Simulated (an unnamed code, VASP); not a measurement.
One calculation of HfC, two programs

```
Hf C
1.0
     0.00000    2.29358    2.29358
     2.29358    0.00000    2.29358
     2.29358    2.29358    0.00000
Hf C
1 1
Direct
  0.50000 0.50000 0.50000
  0.00000 0.00000 0.00000
```

Alike in both runs: task single point; functional HSE06; k mesh 6 × 6 × 6; occupations fermi-dirac, width 0.05 eV; no spin polarisation.

|  | VASP | unnamed code |
| --- | --- | --- |
| version | VASP 6.6.1 | unnamed code |
| potentials or method | VASP PAW PBE potentials, release 64 (Hf_pv, C) | unnamed-code PAW |
| plane-wave cutoff (eV) | 520 | 420 |
| valence electrons in the cell | 14 | 30 |

|  | VASP | unnamed code | unnamed code less VASP |
| --- | --- | --- | --- |
| gap on the k mesh at the Fermi level (eV) | none | none | - |
| pressure (GPa) | 6.2 | 9.3 | +3.03 |

A gap of «none» marks a metal or a gap that the smearing closes. VASP's potentials hold 14 valence electrons a cell and the unnamed code's 30, so a difference there can come from the potentials and not from the codes.

The k mesh is coarse, so the values compare programs but aren't converged. Spin-orbit coupling is off throughout.

Cost of the runs:

- unnamed code: 24 s of wall time on 1 NVIDIA H100 GPU, with 2 threads of an AMD EPYC 7R13 (Zen 3).

Each time is that of a single run on a shared host, so it is rough. A run may also have computed things that aren't shown. The unnamed code was a development build. These times show the scale of the cost.
